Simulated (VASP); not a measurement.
# WSe2 in VASP: single point with PBEsol+D3(BJ)

Aim: the single point of WSe2 with PBEsol+D3(BJ).

All numbers are computed with VASP 6.6.1; they aren't measurements. Logs are shortened: lines on timing, memory, paths and dates and some standing lists are left out, and cuts for length are marked.

**1. The cell of the first run**

The cell holds a slab with vacuum, 3 atoms: a = 3.208 Å, b = 3.208 Å, c = 24.760 Å, α = 90.00°, β = 90.00°, γ = 120.00°.

**2. Single point, PBEsol+D3(BJ)**

Contents of INCAR:

```
SYSTEM = WSe2
PREC = Accurate
ENCUT = 400
EDIFF = 1E-6
ISMEAR = 0
SIGMA = 0.04
LREAL = .False.
LASPH = .True.
NELM = 120
ALGO = Normal
ISIF = 2
LWAVE = .False.
LCHARG = .True.
LDIPOL = .True.
IDIPOL = 3
DIPOL = 0.5 0.5 0.379
GGA = PS
IVDW = 12
LELF = .True.
LVHAR = .True.
LVACPOTAV = .True.
NBANDS = 20
GGA_COMPAT = .False.
NELMDL = -8
```

Contents of KPOINTS:

```
Automatic mesh
0
Gamma
  12 12 1
  0 0 0
```

Contents of POSCAR:

```
WSe2
1.0
    3.2080241458      0.0000000000      0.0000000000
   -1.6040120729      2.7782304062      0.0000000000
    0.0000000000      0.0000000000     24.7600000000
Se W
2 1
Direct
    0.6666666667      0.3333333333      0.3108045971
    0.6666666667      0.3333333333      0.4473626756
    0.3333333333      0.6666666667      0.3792047314
```

Potentials or basis: VASP PAW PBE potentials, release 64 (Se, W_sv).

Started as:

```console
> cat potpaw_PBE.64/Se/POTCAR potpaw_PBE.64/W_sv/POTCAR > POTCAR
> mpirun -np 1 vasp_std > vasp.out
```

OUTCAR:

```text
SYSTEM = WSe2
   PREC = Accurate
   ENCUT = 400
   EDIFF = 1E-6
   ISMEAR = 0
   LREAL = .False.
   LASPH = .True.
   NELM = 120
   ISIF = 2
   GGA = PS
   IVDW = 12
   NELMDL = -8
 IVDW          = 12

 ion  position               nearest neighbor table
   1  0.667  0.333  0.311-   3 2.51   3 2.51   3 2.51
   2  0.667  0.333  0.447-   3 2.51   3 2.51   3 2.51
   3  0.333  0.667  0.379-   2 2.51   2 2.51   2 2.51   1 2.51   1 2.51   1 2.51

  LATTYP: Found a hexagonal cell.
 ALAT       =     3.2080241458
 C/A-ratio  =     7.7181463963

  Lattice vectors:

 A1 = (   3.2080241458,   0.0000000000,   0.0000000000)
 A2 = (  -1.6040120729,   2.7782304062,   0.0000000000)
 A3 = (   0.0000000000,   0.0000000000,  24.7600000000)

Analysis of symmetry for initial positions (statically):
=====================================================================
 Subroutine PRICEL returns:
 Original cell was already a primitive cell.

 Routine SETGRP: Setting up the symmetry group for a
 hexagonal supercell.

 Subroutine GETGRP returns: Found  6 space group operations
 (whereof  6 operations were pure point group operations)
 out of a pool of 24 trial point group operations.

The static configuration has the point symmetry C_3v.

Analysis of symmetry for dynamics (positions and initial velocities):
=====================================================================
 Subroutine PRICEL returns:
 Original cell was already a primitive cell.

 Routine SETGRP: Setting up the symmetry group for a
 hexagonal supercell.

 Subroutine GETGRP returns: Found  6 space group operations
 (whereof  6 operations were pure point group operations)
 out of a pool of 24 trial point group operations.

The dynamic configuration has the point symmetry C_3v.

 Subroutine INISYM returns: Found  6 space group operations
 (whereof  6 operations are pure point group operations),
 and found     1 'primitive' translations

----------------------------------------------------------------------------------------

                                     Primitive cell

  volume of cell :     220.6767

  direct lattice vectors                    reciprocal lattice vectors
     3.208024146  0.000000000  0.000000000     0.311718352  0.179970674  0.000000000
    -1.604012073  2.778230406  0.000000000     0.000000000  0.359941349  0.000000000
     0.000000000  0.000000000 24.760000000     0.000000000  0.000000000  0.040387722

  length of vectors
     3.208024146  3.208024146 24.760000000     0.359941349  0.359941349  0.040387722

  position of ions in fractional coordinates (direct lattice)
     0.666666667  0.333333333  0.310804597
     0.666666667  0.333333333  0.447362676
     0.333333333  0.666666667  0.379204731

  ion indices of the primitive-cell ions
   primitive index   ion index
                 1           1
                 2           2
                 3           3

----------------------------------------------------------------------------------------

 KPOINTS: Automatic mesh

Automatic generation of k-mesh.
 Grid dimensions read from file:
 generate k-points for:   12   12    1

 Generating k-lattice:

  Cartesian coordinates                     Fractional coordinates (reciprocal lattice)
     0.025976529  0.014997556  0.000000000     0.083333333  0.000000000  0.000000000
     0.000000000  0.029995112  0.000000000     0.000000000  0.083333333  0.000000000
     0.000000000  0.000000000  0.040387722     0.000000000  0.000000000  1.000000000

  Length of vectors
     0.029995112  0.029995112  0.040387722

  Shift w.r.t. Gamma in fractional coordinates (k-lattice)
     0.000000000  0.000000000  0.000000000

 Subroutine IBZKPT returns following result:
 ===========================================

 Found     19 irreducible k-points:

 Following reciprocal coordinates:
            Coordinates               Weight
  0.000000  0.000000  0.000000      1.000000
  0.083333  0.000000  0.000000      6.000000
  0.166667 -0.000000  0.000000      6.000000
  0.250000 -0.000000  0.000000      6.000000
  0.333333 -0.000000  0.000000      6.000000
  0.416667 -0.000000  0.000000      6.000000
[... 11 lines left out ...]
  0.333333  0.250000  0.000000     12.000000
  0.333333  0.333333  0.000000      2.000000
   k-points           NKPTS =     19   k-points in BZ     NKDIM =     19   number of bands    NBANDS=     20
   number of dos      NEDOS =    301   number of ions     NIONS =      3
   total plane-waves  NPLWV =  93312
   dimension x,y,z NGX =    24 NGY =   24 NGZ =  162
   dimension x,y,z NGXF=    48 NGYF=   48 NGZF=  324
   ions per type =               2   1
   NGX,Y,Z   is equivalent  to a cutoff of  12.44, 12.44, 10.88 a.u.
   NGXF,Y,Z  is equivalent  to a cutoff of  24.87, 24.87, 21.75 a.u.
 SYSTEM =  WSe2
   PREC   = accura    normal or accurate (medium, high low for compatibility)
   ISTART =      0    job   : 0-new  1-cont  2-samecut
   ICHARG =      2    charge: 1-file 2-atom 10-const
   ISPIN  =      1    spin polarized calculation?
   LNONCOLLINEAR =      F non collinear calculations
   LSORBIT =      F    spin-orbit coupling
   LASPH  =      T    aspherical Exc in radial PAW
   ENCUT  =  400.0 eV  29.40 Ry    5.42 a.u.   5.23  5.23 40.38*2*pi/ulx,y,z
   NELM   =    120;   NELMIN=  2; NELMDL= -8     # of ELM steps
   EDIFF  = 0.1E-05   stopping-criterion for ELM
   LREAL  =      F    real-space projection
[... 7 lines left out ...]
   TEBEG  =    0.0;   TEEND  =   0.0 temperature during run
   PSTRESS=    0.0 pullay stress
   NELECT =      26.0000    total number of electrons
   NUPDOWN=      -1.0000    fix difference up-down
   EMIN   =  10.00;   EMAX   =-10.00  energy-range for DOS
   EFERMI =   0.00;   METHOD = LEGACY
   ISMEAR =     0;   SIGMA  =   0.04  broadening in eV -4-tet -1-fermi 0-gaus
   EFERMI_NEDOS =   21; number of points for ismear=-14 and -15
   IALGO  =     38    algorithm
   IMIX   =      4    mixing-type and parameters
     AMIX     =   0.40;   BMIX     =  1.00
     AMIX_MAG =   1.60;   BMIX_MAG =  1.00
  volume/ion in A,a.u.               =      73.56       496.40
  Fermi-wavevector in a.u.,A,eV,Ry     =   0.802565  1.516629  8.763665  0.644111
  Thomas-Fermi vector in A             =   1.910267
   LORBIT       =      0    0 simple, 1 ext, 2 COOP (PROOUT), +10 PAW based schemes
   GGA     = PS    functional components
   LHFCALC =     F    Hartree Fock is set to
   AEXX    =    0.0000 exact exchange contribution
   IVDW    =    12    specifies the selected vdW correction
   LEPSILON=     F    determine dielectric tensor
   LRPA    =     F    only Hartree local field effects (RPA)
 non-spin polarized calculation
 Gauss-broadening in eV      SIGMA  =   0.04
  energy-cutoff  :      400.00
  volume of cell :      220.68
 maximum number of plane-waves:      4032
 NGX is ok and might be reduce to    24
   NGX = 11   NGY = 11   NGZ = 81

 dipolmoment           0.000000      0.000000     -0.000001 electrons x Angstroem

 number of electron      26.0000002 magnetization

 dipolmoment           0.000000      0.000000      0.000278 electrons x Angstroem

 Free energy of the ion-electron system (eV)
  ---------------------------------------------------
  ext. energy  EPLUGINS =         0.00000000
  ---------------------------------------------------
  free energy    TOTEN  =       -23.19623018 eV

  energy without entropy =      -23.19623018  energy(sigma->0) =      -23.19623018

 E-fermi :  -1.8584     XC(G=0):  -3.3432

 val. band max:       -2.0757329117   @ k =   0.3333   0.3333   0.0000
 cond. band min:      -0.4744628648   @ k =   0.1667   0.1667   0.0000
 fundamental gap:      1.6012700470
 Fermi energy:        -1.8583569982

 k-point     1 :       0.0000    0.0000    0.0000
  band No.  band energies     occupation
      1     -75.9395      2.00000
      2     -40.2552      2.00000
      3     -40.0362      2.00000
      4     -40.0362      2.00000
      5     -17.1833      2.00000
      6     -15.8887      2.00000
[... 12 lines left out ...]
     19       2.6916      0.00000
     20       3.1100      0.00000

 k-point     2 :       0.0833    0.0000    0.0000
  band No.  band energies     occupation
      1     -75.9385      2.00000
      2     -40.2512      2.00000
      3     -40.0572      2.00000
      4     -40.0411      2.00000
      5     -17.0665      2.00000
      6     -15.8278      2.00000
[... 12 lines left out ...]
     19       2.8391      0.00000
     20       3.2964      0.00000

 k-point     3 :       0.1667   -0.0000    0.0000
  band No.  band energies     occupation
      1     -75.9358      2.00000
      2     -40.2401      2.00000
      3     -40.1142      2.00000
      4     -40.0544      2.00000
      5     -16.7303      2.00000
      6     -15.6529      2.00000
[... 12 lines left out ...]
     19       3.2556      0.00000
     20       3.7197      0.00000

 k-point     4 :       0.2500   -0.0000    0.0000
  band No.  band energies     occupation
      1     -75.9320      2.00000
      2     -40.2250      2.00000
      3     -40.1911      2.00000
      4     -40.0725      2.00000
      5     -16.2203      2.00000
      6     -15.3898      2.00000
[... 12 lines left out ...]
     19       3.8987      0.00000
     20       4.3491      0.00000

 k-point     5 :       0.3333   -0.0000    0.0000
  band No.  band energies     occupation
      1     -75.9282      2.00000
      2     -40.2670      2.00000
      3     -40.2098      2.00000
      4     -40.0905      2.00000
      5     -15.6242      2.00000
      6     -15.0906      2.00000
[... 12 lines left out ...]
     19       4.6142      0.00000
     20       4.7247      0.00000
[... 238 lines left out ...]
      6     -14.6415      2.00000
[... 12 lines left out ...]
     19       6.0642      0.00000
     20       6.3307      0.00000

 k-point    17 :       0.2500    0.2500    0.0000
  band No.  band energies     occupation
      1     -75.9244      2.00000
      2     -40.2855      2.00000
      3     -40.1947      2.00000
      4     -40.1666      2.00000
      5     -14.9316      2.00000
      6     -14.7326      2.00000
[... 12 lines left out ...]
     19       5.4826      0.00000
     20       5.8618      0.00000

 k-point    18 :       0.3333    0.2500    0.0000
  band No.  band energies     occupation
      1     -75.9230      2.00000
      2     -40.2891      2.00000
      3     -40.1974      2.00000
      4     -40.1891      2.00000
      5     -14.6343      2.00000
      6     -14.5818      2.00000
[... 12 lines left out ...]
     19       5.2329      0.00000
     20       6.4373      0.00000

 k-point    19 :       0.3333    0.3333    0.0000
  band No.  band energies     occupation
      1     -75.9225      2.00000
      2     -40.2645      2.00000
      3     -40.2349      2.00000
      4     -40.1871      2.00000
      5     -14.5311      2.00000
      6     -14.5177      2.00000
[... 12 lines left out ...]
     19       4.6643      0.00000
     20       6.6559      0.00000

------------------------ aborting loop because EDIFF is reached ----------------------------------------

 Edisp (eV)   -0.89317

 E8    (eV) :    -0.6228

  FORCE on cell =-STRESS in cart. coord.  units (eV):
  Direction    XX          YY          ZZ          XY          YZ          ZX
  --------------------------------------------------------------------------------------
  -------------------------------------------------------------------------------------
  Total       1.11785     1.11785     0.36999     0.00000     0.00000     0.00000
  in kB       8.11595     8.11595     2.68626     0.00000     0.00000     0.00000
  external pressure =        6.31 kB  Pullay stress =        0.00 kB

 VOLUME and BASIS-vectors are now :
 -----------------------------------------------------------------------------
  energy-cutoff  :      400.00
  volume of cell :      220.68
      direct lattice vectors                 reciprocal lattice vectors
     3.208024146  0.000000000  0.000000000     0.311718352  0.179970674  0.000000000
    -1.604012073  2.778230406  0.000000000     0.000000000  0.359941349  0.000000000
     0.000000000  0.000000000 24.760000000     0.000000000  0.000000000  0.040387722

 POSITION                                       TOTAL-FORCE (eV/Angst)
 -----------------------------------------------------------------------------------
      1.60401      0.92608      7.69552         0.000000      0.000000     -0.071840
      1.60401      0.92608     11.07670        -0.000000      0.000000      0.165905
     -0.00000      1.85215      9.38911        -0.000000     -0.000000     -0.094064
 -----------------------------------------------------------------------------------
    total drift:                                0.000000     -0.000000     -0.000330

  FREE ENERGIE OF THE ION-ELECTRON SYSTEM (eV)
  ---------------------------------------------------
  free  energy   TOTEN  =       -24.0894019817 eV

  energy  without entropy=      -24.0894019817  energy(sigma->0) =      -24.08940198

 vacuum level on the upper side and lower side of the slab         3.007         3.001
```

Wall time 2.3 min (1 thread of Intel Xeon 8481C, shared host); peak memory 0.31 GiB.

What came out:

```yaml
Free_energy: -24.0894 eV
Largest_force: 0.166 eV/Å
Band_gap_on_the_k_mesh: 1.60 eV (least direct gap 1.95 eV)
Dispersion_energy_per_atom: -0.298 eV
```

Forces on the atoms (eV/Å):
```
Se   0.000  0.000 -0.072
Se   0.000  0.000  0.166
W    0.000  0.000 -0.094
```

Caveat: the PAW data sets were made with another functional, which shifts forces and pressure a little; spin-orbit coupling is left out, which moves the levels of the heavy elements.
